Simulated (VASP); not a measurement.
# Pt (Fm-3m) in VASP: a series of runs, part 2 of 2

VASP 6.6.1. The steps go on from the part before.

## (3) Single point, PBE

This run uses another cell than the first one, of 15.64 Å³/atom.

The input, INCAR:

```
SYSTEM = Pt
PREC = Accurate
ENCUT = 500
EDIFF = 1E-6
ISMEAR = 0
SIGMA = 0.1
LREAL = .False.
LASPH = .True.
NELM = 120
ALGO = Normal
ISIF = 2
LWAVE = .False.
LCHARG = .True.
GGA = PE
LELF = .True.
LVHAR = .True.
NBANDS = 11
GGA_COMPAT = .False.
```

The input, KPOINTS:

```
regular mesh
0
Gamma
  18 18 18
  0 0 0
```

The input, POSCAR:

```
Pt
1.0
    0.0000000000      1.9849661994      1.9849661994
    1.9849661994      0.0000000000      1.9849661994
    1.9849661994      1.9849661994      0.0000000000
Pt
1
Direct
    0.0000000000      0.0000000000      0.0000000000
```

Potentials or basis: VASP PAW PBE potentials, release 64 (Pt).

Run with:

```bash
$ cat potpaw_PBE.64/Pt/POTCAR > POTCAR
$ mpirun -np 1 vasp_std > vasp.out
```

OUTCAR:

```text
SYSTEM = Pt
   PREC = Accurate
   ENCUT = 500
   EDIFF = 1E-6
   ISMEAR = 0
   LREAL = .False.
   LASPH = .True.
   NELM = 120
   ISIF = 2
   GGA = PE

 ion  position               nearest neighbor table
   1  0.000  0.000  0.000-

  LATTYP: Found a face centered cubic cell.
 ALAT       =     3.9699323988

  Lattice vectors:

 A1 = (   0.0000000000,   1.9849661994,   1.9849661994)
 A2 = (   1.9849661994,   0.0000000000,   1.9849661994)
 A3 = (   1.9849661994,   1.9849661994,   0.0000000000)

Analysis of symmetry for initial positions (statically):
=====================================================================
 Subroutine PRICEL returns:
 Original cell was already a primitive cell.

 Routine SETGRP: Setting up the symmetry group for a
 face centered cubic supercell.

 Subroutine GETGRP returns: Found 48 space group operations
 (whereof 48 operations were pure point group operations)
 out of a pool of 48 trial point group operations.

The static configuration has the point symmetry O_h .

Analysis of symmetry for dynamics (positions and initial velocities):
=====================================================================
 Subroutine PRICEL returns:
 Original cell was already a primitive cell.

 Routine SETGRP: Setting up the symmetry group for a
 face centered cubic supercell.

 Subroutine GETGRP returns: Found 48 space group operations
 (whereof 48 operations were pure point group operations)
 out of a pool of 48 trial point group operations.

The dynamic configuration has the point symmetry O_h .

 Subroutine INISYM returns: Found 48 space group operations
 (whereof 48 operations are pure point group operations),
 and found     1 'primitive' translations

----------------------------------------------------------------------------------------

                                     Primitive cell

  volume of cell :      15.6419
[... 111 lines left out ...]
   LORBIT       =      0    0 simple, 1 ext, 2 COOP (PROOUT), +10 PAW based schemes
   GGA     = PE    functional components
   LHFCALC =     F    Hartree Fock is set to
   AEXX    =    0.0000 exact exchange contribution
   IVDW    =     0    specifies the selected vdW correction
   LEPSILON=     F    determine dielectric tensor
   LRPA    =     F    only Hartree local field effects (RPA)
 non-spin polarized calculation
 Gauss-broadening in eV      SIGMA  =   0.10
  energy-cutoff  :      500.00
  volume of cell :       15.64
 maximum number of plane-waves:       411
   NGX = 11   NGY = 11   NGZ = 11

 number of electron      10.0000002 magnetization

 Free energy of the ion-electron system (eV)
  ---------------------------------------------------
  ext. energy  EPLUGINS =         0.00000000
  ---------------------------------------------------
  free energy    TOTEN  =        -6.09996676 eV

  energy without entropy =       -6.08869408  energy(sigma->0) =       -6.09433042

 E-fermi :  10.5760     XC(G=0): -13.2723

 val. band max:       10.5756586061   @ k =  -0.3333   0.3889   0.1111
 cond. band min:      10.5866035271   @ k =   0.4444   0.1111   0.0000
 fundamental gap:      0.0109449211
 Fermi energy:        10.5759907443

 k-point     1 :       0.0000    0.0000    0.0000
  band No.  band energies     occupation
      1       0.7646      2.00000
      2       7.0053      2.00000
      3       7.0053      2.00000
      4       7.0053      2.00000
      5       9.0335      2.00000
      6       9.0335      2.00000
      7      25.3115      0.00000
      8      30.0716      0.00000
      9      30.0716      0.00000
     10      30.0716      0.00000
     11      35.2842      0.00000
[... 309 lines left out ...]
 k-point    24 :      -0.2222    0.0556    0.0000
  band No.  band energies     occupation
      1       2.7517      2.00000
      2       6.5447      2.00000
      3       7.3779      2.00000
      4       7.4414      2.00000
      5       8.8583      2.00000
      6       9.4968      2.00000
      7      24.0556      0.00000
      8      27.0444      0.00000
      9      31.2591      0.00000
     10      32.7731      0.00000
     11      33.9765      0.00000

 [... further k-points ...]

------------------------ aborting loop because EDIFF is reached ----------------------------------------

  FORCE on cell =-STRESS in cart. coord.  units (eV):
  Direction    XX          YY          ZZ          XY          YZ          ZX
  --------------------------------------------------------------------------------------
  -------------------------------------------------------------------------------------
  Total       -0.0429579     -0.0429579     -0.0429579     -0.0000000      0.0000000      0.0000000
  in kB       -4.4001145     -4.4001145     -4.4001145     -0.0000000      0.0000000      0.0000000
  external PRESSURE =      -4.4001145 kB  Pullay stress =       0.0000000 kB

 VOLUME and BASIS-vectors are now :
 -----------------------------------------------------------------------------
  energy-cutoff  :      500.00
  volume of cell :       15.64
      direct lattice vectors                 reciprocal lattice vectors
     0.000000000  1.984966199  1.984966199    -0.251893458  0.251893458  0.251893458
     1.984966199  0.000000000  1.984966199     0.251893458 -0.251893458  0.251893458
     1.984966199  1.984966199  0.000000000     0.251893458  0.251893458 -0.251893458

 POSITION                                       TOTAL-FORCE (eV/Angst)
 -----------------------------------------------------------------------------------
      0.00000      0.00000      0.00000        -0.000000      0.000000      0.000000
 -----------------------------------------------------------------------------------
    total drift:                                0.000000     -0.000000     -0.000000

  FREE ENERGIE OF THE ION-ELECTRON SYSTEM (eV)
  ---------------------------------------------------
  free  energy   TOTEN  =        -6.0999667598 eV

  energy  without entropy=       -6.0886940825  energy(sigma->0) =       -6.09433042
```

Run time: 27 s. Hardware: 1 thread of Intel Xeon 8481C, shared host; peak memory 0.15 GiB.

Results:

```
Free energy            : -6.1000 eV
Pressure               : -0.4 GPa
Band gap on the k mesh : zero (bands 5 and 6 overlap by 2.09 eV)
```

Levels at points of the mesh, in eV from the Fermi level:
```csv
k point,band 2,band 3,band 4,band 5,band 6,band 7,band 8,band 9
"(0.00, 0.00, 0.00)",-3.57,-3.57,-3.57,-1.54,-1.54,14.74,19.50,19.50
"(0.50, 0.00, 0.00)",-3.63,-3.63,-0.32,0.03,0.03,5.57,14.29,18.73
"(0.50, 0.50, 0.00)",-6.25,0.00,0.45,0.45,1.85,8.49,11.28,11.28
```

Caveat: spin-orbit coupling is left out, which moves the levels of the heavy elements.

The gap in the log of VASP goes by the Fermi energy; the results here count the filled bands.